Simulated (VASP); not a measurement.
A run of VASP 6.6.1:

INCAR

```
ALGO = Normal
EDIFF = 1E-6
ENCUT = 500
GGA = PS
GGA_COMPAT = F
ISIF = 2
ISMEAR = -1
ISYM = 0
LASPH = T
LCHARG = F
LREAL = F
LWAVE = F
NBANDS = 12
NELM = 120
PREC = Accurate
SIGMA = 0.1
```

File KPOINTS:

```
k-points
0
Gamma
  13 13 9
```

The input POSCAR:

```
P
1.0
   -2.4250856934      2.7700015811      1.2669939697
    2.7700015811     -2.4250856934      1.2669939697
    2.3313228882      2.3313228882     -0.6352798897
P
2
Direct
    0.9752700720      0.0247299280      1.0000000000
    0.7747299280      0.2252700720      0.5000000000
```

Potentials or basis: VASP PAW PBE potentials, release 64 (P).

Launch:

```console
$ cat potpaw_PBE.64/P/POTCAR > POTCAR
$ mpirun -np 1 vasp_std > vasp.out
```

Hardware: 1 thread of Oxide Virtual Turin-like Processor, on a shared host.

Estimate the wall time of this run.

Run time: 3.3 min on 1 thread of Oxide Virtual Turin-like Processor, with other jobs on the host, peak memory 0.27 GiB. Counts: scf iterations 10, k points 761.
